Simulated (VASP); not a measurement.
# C (Fd-3m) in VASP: single point with r2SCAN

Aim: the single point of C with r2SCAN.

Program: VASP 6.6.1. These are calculated values, not measurements. Logs are shortened: lines on timing, memory, paths and dates and some standing lists are left out, and cuts for length are marked.

## Step 1: The cell of the first run

Symmetry: Fd-3m, No. 227, cubic system. Conventional cell: a = 3.554 Å, b = 3.554 Å, c = 3.554 Å, α = 90.00°, β = 90.00°, γ = 90.00°. C (site symmetry -43m) has 4 C at 1.54 Å within 2.1 Å.

## Step 2: Single point, r2SCAN

POSCAR reads:

```
C
1.0
    0.0000000000      1.7768347253      1.7768347253
    1.7768347253      0.0000000000      1.7768347253
    1.7768347253      1.7768347253      0.0000000000
C
2
Direct
    0.0000000000      0.0000000000      0.0000000000
    0.2500000000      0.2500000000      0.2500000000
```

INCAR.step1 reads:

```
  PREC = Accurate
  ENCUT = 660
  ISMEAR = 0
  SIGMA = 0.02
  LREAL = False
  LASPH = True
  NELM = 120
  NBANDS = 11
  GGA = PE
  ALGO = Normal
  EDIFF = 1E-5
  LWAVE = True
  LCHARG = False
  GGA_COMPAT = False
```

INCAR.step2 reads:

```
  PREC = Accurate
  ENCUT = 660
  EDIFF = 1E-6
  ISMEAR = 0
  SIGMA = 0.02
  LREAL = False
  LASPH = True
  NELM = 120
  ALGO = Normal
  ISIF = 2
  LWAVE = False
  LCHARG = True
  METAGGA = R2SCAN
  LMIXTAU = True
  LELF = True
  LVHAR = True
  NBANDS = 11
  ISTART = 1
  GGA_COMPAT = False
```

KPOINTS reads:

```
Automatic mesh
0
Gamma
  12 12 12
```

Potentials or basis: VASP PAW PBE potentials, release 64 (C).

On the command line:

```bash
$ cat potpaw_PBE.64/C/POTCAR > POTCAR
$ cp INCAR.step1 INCAR
$ mpirun -np 1 vasp_std > vasp.out
$ cp INCAR.step2 INCAR
$ mpirun -np 1 vasp_std > vasp.out
```

OUTCAR:

```text
PREC = Accurate
   ENCUT = 660
   EDIFF = 1E-6
   ISMEAR = 0
   LREAL = False
   LASPH = True
   NELM = 120
   ISIF = 2
   METAGGA = R2SCAN
   ISTART = 1

 ion  position               nearest neighbor table
   1  0.000  0.000  0.000-   2 1.54   2 1.54   2 1.54   2 1.54
   2  0.250  0.250  0.250-   1 1.54   1 1.54   1 1.54   1 1.54

  LATTYP: Found a face centered cubic cell.
 ALAT       =     3.5536694506

  Lattice vectors:

 A1 = (   0.0000000000,   1.7768347253,   1.7768347253)
 A2 = (   1.7768347253,   0.0000000000,   1.7768347253)
 A3 = (   1.7768347253,   1.7768347253,   0.0000000000)

Analysis of symmetry for initial positions (statically):
=====================================================================
 Subroutine PRICEL returns:
 Original cell was already a primitive cell.

 Routine SETGRP: Setting up the symmetry group for a
 face centered cubic supercell.

 Subroutine GETGRP returns: Found 48 space group operations
 (whereof 24 operations were pure point group operations)
 out of a pool of 48 trial point group operations.

The static configuration has the point symmetry T_d .
 The point group associated with its full space group is O_h .

Analysis of symmetry for dynamics (positions and initial velocities):
=====================================================================
 Subroutine PRICEL returns:
 Original cell was already a primitive cell.

 Routine SETGRP: Setting up the symmetry group for a
 face centered cubic supercell.

 Subroutine GETGRP returns: Found 48 space group operations
 (whereof 24 operations were pure point group operations)
 out of a pool of 48 trial point group operations.

The dynamic configuration has the point symmetry T_d .
 The point group associated with its full space group is O_h .

 Subroutine INISYM returns: Found 48 space group operations
 (whereof 24 operations are pure point group operations),
 and found     1 'primitive' translations

----------------------------------------------------------------------------------------

                                     Primitive cell

  volume of cell :      11.2194

  direct lattice vectors                    reciprocal lattice vectors
     0.000000000  1.776834725  1.776834725    -0.281399273  0.281399273  0.281399273
     1.776834725  0.000000000  1.776834725     0.281399273 -0.281399273  0.281399273
     1.776834725  1.776834725  0.000000000     0.281399273  0.281399273 -0.281399273

  length of vectors
[... 91 lines left out ...]
   TEBEG  =    0.0;   TEEND  =   0.0 temperature during run
   PSTRESS=    0.0 pullay stress
   NELECT =       8.0000    total number of electrons
   NUPDOWN=      -1.0000    fix difference up-down
   EMIN   =  10.00;   EMAX   =-10.00  energy-range for DOS
   EFERMI =   0.00;   METHOD = LEGACY
   ISMEAR =     0;   SIGMA  =   0.02  broadening in eV -4-tet -1-fermi 0-gaus
   EFERMI_NEDOS =   21; number of points for ismear=-14 and -15
   IALGO  =     38    algorithm
   IMIX   =      4    mixing-type and parameters
     AMIX     =   0.40;   BMIX     =  1.00
     AMIX_MAG =   1.60;   BMIX_MAG =  1.00
  volume/ion in A,a.u.               =       5.61        37.86
  Fermi-wavevector in a.u.,A,eV,Ry     =   1.462563  2.763843 29.104077  2.139089
  Thomas-Fermi vector in A             =   2.578761
   LORBIT       =      0    0 simple, 1 ext, 2 COOP (PROOUT), +10 PAW based schemes
   METAGGA = R2SCAN    functional components
   LHFCALC =     F    Hartree Fock is set to
   AEXX    =    0.0000 exact exchange contribution
   IVDW    =     0    specifies the selected vdW correction
   LEPSILON=     F    determine dielectric tensor
   LRPA    =     F    only Hartree local field effects (RPA)
 non-spin polarized calculation
 Gauss-broadening in eV      SIGMA  =   0.02
  energy-cutoff  :      660.00
  volume of cell :       11.22
 maximum number of plane-waves:       448
 NGX is ok and might be reduce to    24

 number of electron       8.0000000 magnetization

 Free energy of the ion-electron system (eV)
  ---------------------------------------------------
  ext. energy  EPLUGINS =         0.00000000
  ---------------------------------------------------
  free energy    TOTEN  =       -19.66835898 eV

  energy without entropy =      -19.66835898  energy(sigma->0) =      -19.66835898

 E-fermi :  10.0370     XC(G=0): -14.3174

 val. band max:        9.8703969965   @ k =   0.0000   0.0000   0.0000
 cond. band min:      14.2402780748   @ k =   0.3333   0.3333   0.0000
 fundamental gap:      4.3698810784
 Fermi energy:        10.0369979688

 k-point     1 :       0.0000    0.0000    0.0000
  band No.  band energies     occupation
      1     -12.9761      2.00000
      2       9.8704      2.00000
      3       9.8704      2.00000
      4       9.8704      2.00000
      5      15.7367      0.00000
      6      15.7367      0.00000
      7      15.7367      0.00000
      8      23.9523      0.00000
      9      30.4212      0.00000
     10      37.3827      0.00000
     11      37.3827      0.00000
[... 309 lines left out ...]
 k-point    24 :      -0.4167    0.1667    0.0000
  band No.  band energies     occupation
      1      -6.5193      2.00000
      2      -3.4347      2.00000
      3       4.0048      2.00000
      4       6.0231      2.00000
      5      17.8242      0.00000
      6      20.7067      0.00000
      7      21.7325      0.00000
      8      26.3925      0.00000
      9      30.5615      0.00000
     10      35.2685      0.00000
     11      36.0834      0.00000

 [... further k-points ...]

------------------------ aborting loop because EDIFF is reached ----------------------------------------

  FORCE on cell =-STRESS in cart. coord.  units (eV):
  Direction    XX          YY          ZZ          XY          YZ          ZX
  --------------------------------------------------------------------------------------
  -------------------------------------------------------------------------------------
  Total        0.1880995      0.1880995      0.1880995      0.0000000     -0.0000000     -0.0000000
  in kB       26.8613073     26.8613073     26.8613073      0.0000000     -0.0000000     -0.0000000
  external PRESSURE =      26.8613073 kB  Pullay stress =       0.0000000 kB

 VOLUME and BASIS-vectors are now :
 -----------------------------------------------------------------------------
  energy-cutoff  :      660.00
  volume of cell :       11.22
      direct lattice vectors                 reciprocal lattice vectors
     0.000000000  1.776834725  1.776834725    -0.281399273  0.281399273  0.281399273
     1.776834725  0.000000000  1.776834725     0.281399273 -0.281399273  0.281399273
     1.776834725  1.776834725  0.000000000     0.281399273  0.281399273 -0.281399273

 POSITION                                       TOTAL-FORCE (eV/Angst)
 -----------------------------------------------------------------------------------
      0.00000      0.00000      0.00000        -0.000000     -0.000000     -0.000000
      0.88842      0.88842      0.88842         0.000000      0.000000      0.000000
 -----------------------------------------------------------------------------------
    total drift:                               -0.000000      0.000000      0.000000

  FREE ENERGIE OF THE ION-ELECTRON SYSTEM (eV)
  ---------------------------------------------------
  free  energy   TOTEN  =       -19.6683589843 eV

  energy  without entropy=      -19.6683589843  energy(sigma->0) =      -19.66835898
```

Run time: 38 s. Hardware: 1 thread of Intel Xeon (Emerald Rapids), shared host; peak memory 0.14 GiB.

Results:

```yaml
Free_energy: -19.6684 eV
Pressure: 2.7 GPa
Band_gap_on_the_k_mesh: 4.37 eV (least direct gap 5.87 eV)
```

Levels at points of the mesh, in eV from the valence-band top:
```csv
k point,band 1,band 2,band 3,band 4,band 5,band 6,band 7,band 8,band 9
"(0.00, 0.00, 0.00)",-22.85,0.00,0.00,0.00,5.87,5.87,5.87,14.08,20.55
"(0.50, 0.00, 0.00)",-16.84,-14.17,-3.01,-3.01,8.92,8.92,9.28,16.80,23.37
"(0.50, 0.50, 0.00)",-13.67,-13.67,-6.73,-6.73,5.02,5.02,18.05,18.05,24.83
```

Caveat: the PAW data sets were made with another functional, which shifts forces and pressure a little. A k mesh can miss the band edges.
